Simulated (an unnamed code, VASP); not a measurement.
**Two plane-wave programs on Cd3Ga2O**

File INCAR:

```
SYSTEM = Cd3Ga2O
PREC = Accurate ; ENCUT = 600
EDIFF = 1E-6 ; ISMEAR = 0
SIGMA = 0.1 ; LREAL = .FALSE.
LASPH = .TRUE. ; NELM = 60
ALGO = Normal ; ISIF = 3
LWAVE = .FALSE. ; LCHARG = .FALSE.
GGA = PE ; IBRION = 2
NSW = 90 ; EDIFFG = -0.04
```

Contents of KPOINTS:

```
Automatic mesh
0
G
  4 4 2
  0 0 0
```

File POSCAR:

```
Cd3Ga2O
1.0
    4.1886267700      0.0000000000      0.0000000000
    0.0000000000      4.1886267700      0.0000000000
    0.0000000000      0.0000000000      7.4905564000
Cd Ga O
3 2 1
Direct
    0.5000000000      0.5000000000      0.5000000000
    0.5000000000      0.5000000000      0.1922168700
    0.5000000000      0.5000000000      0.8077831300
    0.0000000000      0.5000000000      0.5000000000
    0.5000000000      0.0000000000      0.5000000000
    0.0000000000      0.0000000000      0.5000000000
```

Input for the unnamed code:

```yaml
crystal:
  lattice:
    - [4.18862677, 0.0, 0.0]
    - [0.0, 4.18862677, 0.0]
    - [0.0, 0.0, 7.4905564]
  atoms:
    - { symbol: Cd, position: [0.5, 0.5, 0.5] }
    - { symbol: Cd, position: [0.5, 0.5, 0.19221687] }
    - { symbol: Cd, position: [0.5, 0.5, 0.80778313] }
    - { symbol: Ga, position: [0.0, 0.5, 0.5] }
    - { symbol: Ga, position: [0.5, 0.0, 0.5] }
    - { symbol: O, position: [0.0, 0.0, 0.5] }
basis:
  ecutwfc: 420
kpoints:
  mp_grid: { grid: [4, 4, 2] }
hamiltonian:
  xc: pbe
scf:
  occupations: { method: gaussian, width: 0.1 }
  lower_state_search: "off"
output:
  forces: true
  stress: true
  eigenvalues: true
relax:
  adjacent_minimum: "off"
  f_tol: 0.04
  max_steps: 70
  cell: { stress_tol: 0.4 }
```

Alike in both runs: task relaxation of cell and atoms; functional PBE; k mesh 4 × 4 × 2; occupations gaussian, width 0.1 eV; no spin polarisation.

|  | VASP | unnamed code |
| --- | --- | --- |
| version | VASP 6.6.1 | unnamed code |
| potentials or method | VASP PAW PBE potentials, release 64 (Cd, Ga_d, O), cutoff 600 eV | scalar-relativistic, plane waves, PAW |
| valence electrons in the cell | 68 | 92 |

VASP gave:

```
gap on the k mesh at the Fermi level, each at its own relaxed structure (eV) : none
relaxed volume (Å³/atom)                                                     : 34.96
relaxed cell length with the largest relative difference (Å)                 : 8.282
```

Estimate the unnamed code's values.

gap on the k mesh at the Fermi level, each at its own relaxed structure (eV): none; relaxed volume (Å³/atom): 35.39; relaxed cell length with the largest relative difference (Å): 8.321.

A gap of «none» marks a metal or a gap that the smearing closes. VASP's potentials hold 68 valence electrons a cell and the unnamed code's 92, so a difference there can come from the potentials and not from the codes.

The k mesh is coarse, so the values compare programs but aren't converged. Noted on VASP's run: the volume moved by over 15 %.

Run times:

- unnamed code: 163 s of wall time on 1 thread of an Intel Xeon at 2.5 GHz (Skylake/Cascade Lake), started by `dft run input.yaml --threads 1 --pin off --max-ram 2560MiB --backend cpu --events-out ev --progress --plain --runs-dir out`.

Each time is that of a single run on a shared host, so it is rough. The unnamed code's time covers its whole relaxation, of 11 steps. The unnamed code was a development build. These times show the scale of the cost.
